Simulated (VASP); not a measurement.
# HgTe in VASP: notebook

Runs on HgTe. Level: PBE. Tasks: single point.

All numbers are computed with VASP 6.6.1; they aren't measurements. Logs are shortened: lines on timing, memory, paths and dates and some standing lists are left out, and cuts for length are marked.

## 1. The cell of the first run

The cell holds a slab with vacuum, 6 atoms: a = 4.702 Å, b = 4.702 Å, c = 23.638 Å, α = 90.00°, β = 90.00°, γ = 120.00°.

## 2. Single point, PBE

The input, INCAR:

```
SYSTEM = HgTe
PREC = Accurate
ENCUT = 520
EDIFF = 1E-7
ISMEAR = 0
SIGMA = 0.1
LREAL = .FALSE.
LASPH = .TRUE.
NELM = 60
ALGO = Normal
ISIF = 2
LWAVE = .FALSE.
LCHARG = .FALSE.
LDIPOL = .TRUE.
IDIPOL = 3
DIPOL = 0.5 0.5 0.500
GGA = PE
NBANDS = 36
```

The input, KPOINTS:

```
regular mesh
0
G
  9 9 1
  0 0 0
```

The input, POSCAR:

```
HgTe
1.0
    4.7019744918      0.0000000000      0.0000000000
   -2.3509872459      4.0720293578      0.0000000000
    0.0000000000      0.0000000000     23.6380787163
Hg Te
3 3
Direct
    0.3333333333      0.6666666667      0.3172846698
    0.6666666667      0.3333333333      0.4796982966
    0.0000000000      0.0000000000      0.6421119235
    0.6666666667      0.3333333333      0.3578880765
    0.0000000000      0.0000000000      0.5203017034
    0.3333333333      0.6666666667      0.6827153302
```

Potentials or basis: VASP PAW PBE potentials, release 64 (Hg, Te).

Launch:

```console
cat potpaw_PBE.64/Hg/POTCAR potpaw_PBE.64/Te/POTCAR > POTCAR
mpirun -np 1 vasp_std > vasp.out
```

OUTCAR:

```text
SYSTEM = HgTe
   PREC = Accurate
   ENCUT = 520
   EDIFF = 1E-7
   ISMEAR = 0
   LREAL = .FALSE.
   LASPH = .TRUE.
   NELM = 60
   ISIF = 2
   GGA = PE

 ion  position               nearest neighbor table
   1  0.333  0.667  0.317-   4 2.88   4 2.88   4 2.88
   2  0.667  0.333  0.480-   4 2.88   5 2.88   5 2.88   5 2.88
   3  0.000  0.000  0.642-   5 2.88   6 2.88   6 2.88   6 2.88
   4  0.667  0.333  0.358-   2 2.88   1 2.88   1 2.88   1 2.88
   5  0.000  0.000  0.520-   3 2.88   2 2.88   2 2.88   2 2.88
   6  0.333  0.667  0.683-   3 2.88   3 2.88   3 2.88

  LATTYP: Found a hexagonal cell.
 ALAT       =     4.7019744918
 C/A-ratio  =     5.0272664723

  Lattice vectors:

 A1 = (   4.7019744918,   0.0000000000,   0.0000000000)
 A2 = (  -2.3509872459,   4.0720293578,   0.0000000000)
 A3 = (   0.0000000000,   0.0000000000,  23.6380787163)

Analysis of symmetry for initial positions (statically):
=====================================================================
 Subroutine PRICEL returns:
 Original cell was already a primitive cell.

 Routine SETGRP: Setting up the symmetry group for a
 hexagonal supercell.

 Subroutine GETGRP returns: Found  6 space group operations
 (whereof  6 operations were pure point group operations)
 out of a pool of 24 trial point group operations.

The static configuration has the point symmetry C_3v.

Analysis of symmetry for dynamics (positions and initial velocities):
=====================================================================
 Subroutine PRICEL returns:
 Original cell was already a primitive cell.

 Routine SETGRP: Setting up the symmetry group for a
 hexagonal supercell.

 Subroutine GETGRP returns: Found  6 space group operations
 (whereof  6 operations were pure point group operations)
 out of a pool of 24 trial point group operations.

The dynamic configuration has the point symmetry C_3v.

 Subroutine INISYM returns: Found  6 space group operations
 (whereof  6 operations are pure point group operations),
 and found     1 'primitive' translations

----------------------------------------------------------------------------------------

                                     Primitive cell

  volume of cell :     452.5883

  direct lattice vectors                    reciprocal lattice vectors
     4.701974492  0.000000000  0.000000000     0.212676611  0.122788899  0.000000000
[... 91 lines left out ...]
   PSTRESS=    0.0 pullay stress
   NELECT =      54.0000    total number of electrons
   NUPDOWN=      -1.0000    fix difference up-down
   EMIN   =  10.00;   EMAX   =-10.00  energy-range for DOS
   EFERMI =   0.00;   METHOD = LEGACY
   ISMEAR =     0;   SIGMA  =   0.10  broadening in eV -4-tet -1-fermi 0-gaus
   EFERMI_NEDOS =   21; number of points for ismear=-14 and -15
   IALGO  =     38    algorithm
   IMIX   =      4    mixing-type and parameters
     AMIX     =   0.40;   BMIX     =  1.00
     AMIX_MAG =   1.60;   BMIX_MAG =  1.00
  volume/ion in A,a.u.               =      75.43       509.04
  Fermi-wavevector in a.u.,A,eV,Ry     =   0.805944  1.523014  8.837610  0.649546
  Thomas-Fermi vector in A             =   1.914284
   LORBIT       =      0    0 simple, 1 ext, 2 COOP (PROOUT), +10 PAW based schemes
   GGA     = PE    functional components
   LHFCALC =     F    Hartree Fock is set to
   AEXX    =    0.0000 exact exchange contribution
   IVDW    =     0    specifies the selected vdW correction
   LEPSILON=     F    determine dielectric tensor
   LRPA    =     F    only Hartree local field effects (RPA)
 non-spin polarized calculation
 Gauss-broadening in eV      SIGMA  =   0.10
  energy-cutoff  :      520.00
  volume of cell :      452.59
 maximum number of plane-waves:     12212
 NGX is ok and might be reduce to    36
   NGX = 17   NGY = 17   NGZ = 87

 dipolmoment           0.000000      0.000000     -0.075542 electrons x Angstroem

 number of electron      54.0000000 magnetization

 dipolmoment           0.000000      0.000000      0.221471 electrons x Angstroem

 Free energy of the ion-electron system (eV)
  ---------------------------------------------------
  ext. energy  EPLUGINS =         0.00000000
  ---------------------------------------------------
  free energy    TOTEN  =       -10.01162517 eV

  energy without entropy =       -9.99677528  energy(sigma->0) =      -10.00420023

 E-fermi :  -1.1247     XC(G=0):  -4.5664

 val. band max:       -1.2467936620   @ k =   0.0000   0.0000   0.0000
 cond. band min:      -1.1125652420   @ k =   0.1111   0.0000   0.0000
 fundamental gap:      0.1342284200
 Fermi energy:        -1.1247043812

 k-point     1 :       0.0000    0.0000    0.0000
  band No.  band energies     occupation
      1     -13.1928      2.00000
      2     -12.5887      2.00000
      3     -11.6123      2.00000
      4      -8.7172      2.00000
      5      -8.7172      2.00000
      6      -8.5199      2.00000
[... 457 lines left out ...]
     35       3.9426      0.00000
     36       4.4104      0.00000

------------------------ aborting loop because EDIFF is reached ----------------------------------------

 vacuum level on the upper side and lower side of the slab       (xc-potential included)         0.910        -1.143

  FORCE on cell =-STRESS in cart. coord.  units (eV):
  Direction    XX          YY          ZZ          XY          YZ          ZX
  --------------------------------------------------------------------------------------
  -------------------------------------------------------------------------------------
  Total       -0.9845749     -0.9845749      0.9383674      0.0000000      0.0000000     -0.0000000
  in kB       -3.4854269     -3.4854269      3.3218509      0.0000000      0.0000000     -0.0000000
  external PRESSURE =      -1.2163343 kB  Pullay stress =       0.0000000 kB

 VOLUME and BASIS-vectors are now :
 -----------------------------------------------------------------------------
  energy-cutoff  :      520.00
  volume of cell :      452.59
      direct lattice vectors                 reciprocal lattice vectors
     4.701974492  0.000000000  0.000000000     0.212676611  0.122788899  0.000000000
    -2.350987246  4.072029358  0.000000000     0.000000000  0.245577797  0.000000000
     0.000000000  0.000000000 23.638078716     0.000000000  0.000000000  0.042304623

 POSITION                                       TOTAL-FORCE (eV/Angst)
 -----------------------------------------------------------------------------------
     -0.00000      2.71469      7.50000        -0.000000      0.000000      0.486183
      2.35099      1.35734     11.33915         0.000000     -0.000000      0.438208
      0.00000      0.00000     15.17829         0.000000     -0.000000      0.495523
      2.35099      1.35734      8.45979        -0.000000      0.000000     -0.784661
      0.00000      0.00000     12.29893        -0.000000      0.000000     -0.451637
     -0.00000      2.71469     16.13808        -0.000000      0.000000     -0.183616
 -----------------------------------------------------------------------------------
    total drift:                                0.000000     -0.000000     -0.000250

  FREE ENERGIE OF THE ION-ELECTRON SYSTEM (eV)
  ---------------------------------------------------
  free  energy   TOTEN  =       -10.0116251698 eV

  energy  without entropy=       -9.9967752847  energy(sigma->0) =      -10.00420023

 vacuum level on the upper side and lower side of the slab         4.386         2.292
```

It took 5.8 min on 1 thread of Intel Xeon 6975P-C (Granite Rapids), shared host; peak memory 0.59 GiB.

Results:

```
Free energy            : -10.0116 eV
Largest force          : 0.785 eV/Å
Band gap on the k mesh : zero (bands 27 and 28 overlap by 0.13 eV)
```

Forces on the atoms (eV/Å):
```
Hg   0.000  0.000  0.486
Hg   0.000  0.000  0.438
Hg   0.000  0.000  0.496
Te   0.000  0.000 -0.785
Te   0.000  0.000 -0.452
Te   0.000  0.000 -0.184
```

Levels at points of the mesh, in eV from the Fermi level:
```csv
k point,band 23,band 24,band 25,band 26,band 27,band 28,band 29,band 30,band 31,band 32
"(0.00, 0.00, 0.00)",-1.34,-0.71,-0.71,-0.12,0.15,0.15,0.33,0.91,2.02,3.86
```

Caveat: spin-orbit coupling is left out, which moves the levels of the heavy elements.

## 3. Single point, PBE

The input, INCAR:

```
PREC = Accurate
ENCUT = 520
EDIFF = 1E-6
ISMEAR = 0
SIGMA = 0.1
LREAL = False
LASPH = True
NELM = 100
ALGO = Normal
ISIF = 2
LWAVE = False
LCHARG = False
LDIPOL = True
IDIPOL = 3
DIPOL = 0.5 0.5 0.500
GGA = PE
NBANDS = 36
```

The input, KPOINTS:

```
regular mesh
0
Gamma
  9 9 1
```

The input, POSCAR:

```
HgTe
1.0
    4.7019744918      0.0000000000      0.0000000000
   -2.3509872459      4.0720293578      0.0000000000
    0.0000000000      0.0000000000     23.6380787163
Hg Te
3 3
Direct
    0.3333333333      0.6666666667      0.3271674835
    0.6666666667      0.3333333333      0.4820623098
    0.0000000000      0.0000000000      0.6478718153
    0.6666666667      0.3333333333      0.3466316456
    0.0000000000      0.0000000000      0.5148204838
    0.3333333333      0.6666666667      0.6814462620
```

Potentials or basis: VASP PAW PBE potentials, release 64 (Hg, Te).

Launch:

```console
cat potpaw_PBE.64/Hg/POTCAR potpaw_PBE.64/Te/POTCAR > POTCAR
mpirun -np 1 vasp_std > vasp.out
```

OUTCAR:

```text
PREC = Accurate
   ENCUT = 520
   EDIFF = 1E-6
   ISMEAR = 0
   LREAL = False
   LASPH = True
   NELM = 100
   ISIF = 2
   GGA = PE

 ion  position               nearest neighbor table
   1  0.333  0.667  0.327-   4 2.75   4 2.75   4 2.75
   2  0.667  0.333  0.482-   5 2.82   5 2.82   5 2.82   4 3.20
   3  0.000  0.000  0.648-   6 2.83   6 2.83   6 2.83   5 3.15
   4  0.667  0.333  0.347-   1 2.75   1 2.75   1 2.75   2 3.20
   5  0.000  0.000  0.515-   2 2.82   2 2.82   2 2.82   3 3.15
   6  0.333  0.667  0.681-   3 2.83   3 2.83   3 2.83

  LATTYP: Found a hexagonal cell.
 ALAT       =     4.7019744918
 C/A-ratio  =     5.0272664723

  Lattice vectors:

 A1 = (   4.7019744918,   0.0000000000,   0.0000000000)
[... 661 lines left out ...]
  in kB        4.4446736      4.4446736      0.0982001     -0.0000000      0.0000000      0.0000000
  external PRESSURE =       2.9958491 kB  Pullay stress =       0.0000000 kB

 VOLUME and BASIS-vectors are now :
 -----------------------------------------------------------------------------
  energy-cutoff  :      520.00
  volume of cell :      452.59
      direct lattice vectors                 reciprocal lattice vectors
     4.701974492  0.000000000  0.000000000     0.212676611  0.122788899  0.000000000
    -2.350987246  4.072029358  0.000000000     0.000000000  0.245577797  0.000000000
     0.000000000  0.000000000 23.638078716     0.000000000  0.000000000  0.042304623

 POSITION                                       TOTAL-FORCE (eV/Angst)
 -----------------------------------------------------------------------------------
     -0.00000      2.71469      7.73361        -0.000000      0.000000     -0.011024
      2.35099      1.35734     11.39503        -0.000000     -0.000000     -0.004412
      0.00000      0.00000     15.31444         0.000000     -0.000000     -0.004625
      2.35099      1.35734      8.19371         0.000000      0.000000      0.003429
      0.00000      0.00000     12.16937         0.000000      0.000000      0.004630
     -0.00000      2.71469     16.10808        -0.000000      0.000000      0.012002
 -----------------------------------------------------------------------------------
    total drift:                               -0.000000     -0.000000     -0.000296

  FREE ENERGIE OF THE ION-ELECTRON SYSTEM (eV)
  ---------------------------------------------------
  free  energy   TOTEN  =       -10.2479312033 eV

  energy  without entropy=      -10.2399368292  energy(sigma->0) =      -10.24393402

 vacuum level on the upper side and lower side of the slab         4.431         2.528
```

It took 3.7 min on 1 thread of Intel Xeon 6975P-C (Granite Rapids), shared host; peak memory 0.6 GiB.

What came out:

```yaml
Free_energy: -10.2479 eV
Largest_force: 0.012 eV/Å
Band_gap_on_the_k_mesh: zero (bands 27 and 28 overlap by 0.16 eV)
```

Forces in eV/Å, atoms in the order of the input:
```
Hg   0.000  0.000 -0.011
Hg   0.000  0.000 -0.004
Hg   0.000  0.000 -0.005
Te   0.000  0.000  0.003
Te   0.000  0.000  0.005
Te   0.000  0.000  0.012
```

Levels at points of the mesh, in eV from the Fermi level:
```
           k point  band 23  band 24  band 25  band 26  band 27  band 28  band 29  band 30  band 31  band 32
(0.00, 0.00, 0.00)    -1.25    -0.80    -0.56    -0.56     0.16     0.16     0.20     0.66     2.73     3.97
```

Caveat: spin-orbit coupling is left out, which moves the levels of the heavy elements.

The gap in the log of VASP goes by the Fermi energy; the results here count the filled bands.